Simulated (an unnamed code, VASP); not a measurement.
# One calculation of P, two programs

POSCAR

```
P
1.0
    3.2884130382      0.0000000000      0.0000000000
    0.0000000000     34.8700019446      0.0000000000
    0.0000000000      0.0000000000      4.5873402963
P
4
Direct
    0.0000000000      0.9700352331      0.5897387230
    0.0000000000      0.0299647669      0.4102612770
    0.5000000000      0.0299647669      0.0897387230
    0.5000000000      0.9700352331      0.9102612770
```

The input INCAR.step1:

```
SYSTEM = P
ALGO = Normal
EDIFF = 1E-4
ENCUT = 520
GGA = PE
ISMEAR = 0
LASPH = .True.
LCHARG = .False.
LREAL = .False.
LWAVE = .True.
NBANDS = 18
NELM = 60
PREC = Accurate
SIGMA = 0.01
```

File INCAR.step2:

```
SYSTEM = P
ALGO = Normal
EDIFF = 1E-6
ENCUT = 520
ISIF = 2
ISMEAR = 0
ISTART = 1
LASPH = .True.
LCHARG = .False.
LMIXTAU = .True.
LREAL = .False.
LWAVE = .False.
METAGGA = R2SCAN
NBANDS = 18
NELM = 60
PREC = Accurate
SIGMA = 0.01
```

The input KPOINTS:

```
k-points
0
Gamma
  8 2 6
  0 0 0
```

Input for the unnamed code:

```yaml
crystal:
  lattice:
    - [3.2884130382, 0.0, 0.0]
    - [0.0, 34.8700019446, 0.0]
    - [0.0, 0.0, 4.5873402963]
  atoms:
    - { symbol: P, position: [0.0, 0.9700352331, 0.589738723] }
    - { symbol: P, position: [0.0, 0.0299647669, 0.410261277] }
    - { symbol: P, position: [0.5, 0.0299647669, 0.089738723] }
    - { symbol: P, position: [0.5, 0.9700352331, 0.910261277] }
kpoints:
  mp_grid: { grid: [8, 2, 6] }
  band_path:
    path:
      - [0.0, 0.0, 0.0]
      - [0.5, 0.0, 0.0]
      - [0.5, 0.5, 0.0]
      - [0.0, 0.5, 0.0]
      - [0.0, 0.0, 0.5]
      - [0.5, 0.0, 0.5]
      - [0.5, 0.5, 0.5]
      - [0.0, 0.5, 0.5]
      - [-0.052083, 0.0, 0.0]
    npoints: 1
hamiltonian:
  xc: r2scan
scf:
  occupations: { method: fixed }
  n_extra_bands: 5
output:
  forces: true
  stress: true
  eigenvalues: true
```

Alike in both runs: task single point; functional r2SCAN; k mesh 8 × 2 × 6; no spin polarisation.

|  | VASP | unnamed code |
| --- | --- | --- |
| version | VASP 6.6.1 | unnamed code |
| potentials or method | VASP PAW PBE potentials, release 64 (P) | plane waves, PAW |
| plane-wave cutoff (eV) | 520 | 500 |
| occupations | gaussian, width 0.01 eV | fixed |
| valence electrons in the cell | 20 | 20 |

```csv
,VASP,unnamed code,unnamed code less VASP
gap on the k mesh at the Fermi level (eV),1.08,1.05,-0.028
rms of the force components (eV/Å),0.066,0.011,-0.0550
```

VASP's potentials were made for PBE, not for r2SCAN. Atom by atom the forces differ by 0.058 eV/Å (rms over components).

Time and hardware:

- unnamed code: 51 s of wall time on 4 threads of an Intel Xeon at 2.5 GHz (Skylake/Cascade Lake), started by `dft run input.yaml --threads 4 --pin off --max-ram 4608MiB --backend cpu --events-out ev --progress --plain --runs-dir out`.

Each run was timed once on a shared host, so it is rough. A run may also have computed things that aren't shown. The unnamed code was a development build. These times show the scale of the cost.
